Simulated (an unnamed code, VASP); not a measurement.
BeS in VASP and in the unnamed code

File POSCAR:

```
BeS
1.0
   -0.0657638974      2.4415715199      2.4415715199
    2.4415715199     -0.0657638974      2.4415715199
    2.4415715199      2.4415715199     -0.0657638974
Be S
1 1
Direct
   -0.0011243167     -0.0011243167     -0.0011243167
    0.2511243167      0.2511243167      0.2511243167
```

File INCAR.step1:

```
  PREC = Accurate
  ENCUT = 520
  EDIFF = 1E-5
  ISMEAR = 0
  SIGMA = 0.01
  LREAL = F
  LASPH = T
  NELM = 60
  ALGO = Normal
  ISIF = 2
  LWAVE = T
  LCHARG = F
  GGA = PE
  NBANDS = 11
```

The input INCAR.step2:

```
  PREC = Accurate
  ENCUT = 520
  EDIFF = 1E-7
  ISMEAR = 0
  SIGMA = 0.01
  LREAL = F
  LASPH = T
  NELM = 60
  ALGO = Normal
  ISIF = 2
  LWAVE = F
  LCHARG = F
  GGA = PE
  LHFCALC = T
  HFSCREEN = 0.2079
  PRECFOCK = Normal
  ISTART = 1
  NBANDS = 11
```

The input KPOINTS:

```
Automatic mesh
0
Gamma
  6 6 6
```

Input for the unnamed code:

```yaml
crystal:
  lattice:
    - [-0.0657638974, 2.4415715199, 2.4415715199]
    - [2.4415715199, -0.0657638974, 2.4415715199]
    - [2.4415715199, 2.4415715199, -0.0657638974]
  atoms:
    - { symbol: Be, position: [-0.0011243167, -0.0011243167, -0.0011243167] }
    - { symbol: S, position: [0.2511243167, 0.2511243167, 0.2511243167] }
kpoints:
  mp_grid: { grid: [6, 6, 6] }
  band_path:
    path:
      - [0.0, 0.0, 0.0]
      - [-0.5, -0.5, 0.0]
      - [-0.375, -0.375, 0.25]
      - [-0.375, 0.0, 0.375]
      - [0.0, 0.0, 0.5]
      - [-0.5, -0.25, 0.25]
      - [-0.0375, 0.0, 0.0375]
      - [0.0, 0.5, 0.5]
    npoints: 1
hamiltonian:
  xc: hse06
scf:
  occupations: { method: fixed }
  n_extra_bands: 4
output:
  forces: true
  stress: true
  eigenvalues: true
  write_density: true
  write_potential: true
  elf: true
  volumetric_format: npy
```

Change from the starting cell: epitaxial_111 strain +3.0%.

Alike in both runs: task single point; functional HSE06; k mesh 6 × 6 × 6; no spin polarisation.

|  | VASP | unnamed code |
| --- | --- | --- |
| version | VASP 6.6.1 | unnamed code |
| potentials or method | VASP PAW PBE potentials, release 64 (Be, S) | plane waves, PAW |
| plane-wave cutoff (eV) | 520 | 420 |
| occupations | gaussian, width 0.01 eV | fixed |
| valence electrons in the cell | 8 | 8 |

The unnamed code gave:

```
gap on the k mesh at the Fermi level (eV)                     : 4.01
pressure (GPa)                                                : -5.1
traceless stress, the component that is largest in VASP (GPa) : 2.09
```

Estimate VASP's values.

gap on the k mesh at the Fermi level (eV): 4.01; pressure (GPa): -5.2; traceless stress, the component that is largest in VASP (GPa): 2.08.

The unnamed code's warnings: stress exchange threshold loose, stress scf threshold loose.

Time and hardware:

|  | VASP | unnamed code |
| --- | --- | --- |
| wall time | not given | 12 s |
| run on | 1 core | 2 threads |
| processor | AMD EPYC 7R13 (Zen 3) | AMD EPYC 7R13 (Zen 3) |
| GPUs | none | 1 NVIDIA H100 GPU |
| launch command | `mpirun -np 1 vasp_std > vasp.out` | not recorded |

Each time is that of a single run on a host shared with other jobs, which can slow it. A time includes anything else that the run computed. The unnamed code was a development build. These times show the scale of the cost.
